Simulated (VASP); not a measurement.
Set up this calculation in VASP 6.6.1, as the native input.

* Task: relaxation of the atoms
* Functional: LDA
* Potentials or basis: VASP PAW LDA potentials, release 64 (Mg, Li_sv)
* Cutoff: 520 eV
* k mesh: 4 × 5 × 1
* Occupations: gaussian, width 0.1 eV
* Spin: no spin polarisation
* Dipole correction: yes
* Atoms held fixed (from 0): [0, 1, 2, 3, 4, 5, 6, 7]
* Further INCAR settings: ALGO = Normal; EDIFF = 1e-06; IBRION = 2; EDIFFG = -0.025; NSW = 36
* Atoms held along some axes (from 0): atom 8 along a and b

The structure of LiMg8 lies in POSCAR:

```
LiMg8
1.0
    6.2932257366      0.0000000000      0.0000000000
    0.0000000000      5.0388886594      0.0000000000
    0.0000000000      0.0000000000     19.0846137325
Mg Li
8 1
Selective dynamics
Direct
    0.0000000000      0.7500000000      0.2095929242  F F F
    0.5000000000      0.7500000000      0.2095929242  F F F
    0.2500000000      0.2500000000      0.2571887995  F F F
    0.7500000000      0.2500000000      0.2571887995  F F F
    0.2500000000      0.7500000000      0.3565915112  F F F
    0.7500000000      0.7500000000      0.3565915112  F F F
    0.0000000000      0.2500000000      0.3974203428  F F F
    0.5000000000      0.2500000000      0.3974203428  F F F
    0.1250000000      0.5000000000      0.5070250802  F F T
```

One way to write it, as run:

INCAR

```
PREC = Accurate ; ENCUT = 520
EDIFF = 1E-6 ; ISMEAR = 0
SIGMA = 0.1 ; LREAL = False
LASPH = True ; NELM = 80
ALGO = Normal ; ISIF = 2
LWAVE = False ; LCHARG = False
LDIPOL = True ; IDIPOL = 3
DIPOL = 0.5 0.5 0.328 ; IBRION = 2
NSW = 36 ; EDIFFG = -0.025
```

KPOINTS

```
regular mesh
0
Gamma
  4 5 1
```

Potentials or basis: VASP PAW LDA potentials, release 64 (Mg, Li_sv).

Launch:

```bash
$ cat potpaw_LDA.64/Mg/POTCAR potpaw_LDA.64/Li_sv/POTCAR > POTCAR
$ mpirun -np 1 vasp_std > vasp.out
```

It gave:

| Item | Value |
| --- | --- |
| Band gap on the k mesh | zero (an odd number of electrons rules out a gap without spin polarisation) |

Caveat: the relaxation stopped at its first step, so nothing moved.

Run time: 3.3 min on 1 thread of Intel Xeon 8481C (shared host), peak memory 0.47 GiB.
